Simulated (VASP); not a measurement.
Write the native input for VASP 6.6.1 that does the following.

```
Task                   : single point
Functional             : PBE
Potentials or basis    : VASP PAW PBE potentials, release 64 (Fe_sv, O_h)
Cutoff                 : 1340 eV
k mesh                 : 11 × 11 × 11
Occupations            : fermi-dirac, width 0.05 eV
Spin                   : collinear spin, ferromagnetic start
Starting moments       : [3.0, 0.0] μB
Dipole correction      : no
Further INCAR settings : ALGO = Normal; EDIFF = 1e-06; NBANDS = 22
```

The structure of FeO lies in POSCAR:

```
FeO
1.0
    0.0000000000      2.1114000555      2.1114000555
    2.1114000555      0.0000000000      2.1114000555
    2.1114000555      2.1114000555      0.0000000000
Fe O
1 1
Direct
    0.0000000000      0.0000000000      0.0000000000
    0.5000000000      0.5000000000      0.5000000000
```

One way to write it, as run:

INCAR

```
SYSTEM = FeO
PREC = Accurate
ENCUT = 1340
EDIFF = 1E-6
ISMEAR = -1
SIGMA = 0.05
LREAL = .FALSE.
LASPH = .TRUE.
NELM = 200
ALGO = Normal
ISIF = 2
LWAVE = .FALSE.
LCHARG = .FALSE.
ISPIN = 2
MAGMOM = 3 0
LORBIT = 11
LMAXMIX = 4
GGA = PE
NBANDS = 22
GGA_COMPAT = .FALSE.
```

KPOINTS

```
regular mesh
0
G
  11 11 11
  0 0 0
```

Potentials or basis: VASP PAW PBE potentials, release 64 (Fe_sv, O_h).

Command:

```console
$ cat potpaw_PBE.64/Fe_sv/POTCAR potpaw_PBE.64/O_h/POTCAR > POTCAR
$ mpirun -np 1 vasp_std > vasp.out
```

Results of the run:

| Item | Value |
| --- | --- |
| Pressure | 12.1 GPa |
| Band gap on the k mesh | zero (filled and empty bands overlap) |
| Net moment | 4.00 μB per cell |
| Site moments | Fe +3.47; O +0.24 μB |
| Valence electrons inside the program's atomic spheres | Fe 13.64; O 3.36 |

Caveat: the cell stands under pressure; a cell with one magnetic atom can't hold antiferromagnetic order, which such compounds often take; semilocal functionals often make such compounds metallic where correlation or magnetic order opens a gap, which also shifts bond lengths.

It took 3.1 min on 1 thread of Intel(R) Xeon(R) Platinum 8259CL CPU @ 2.50GHz (Skylake/Cascade Lake), on a shared host, peak memory 0.33 GiB.
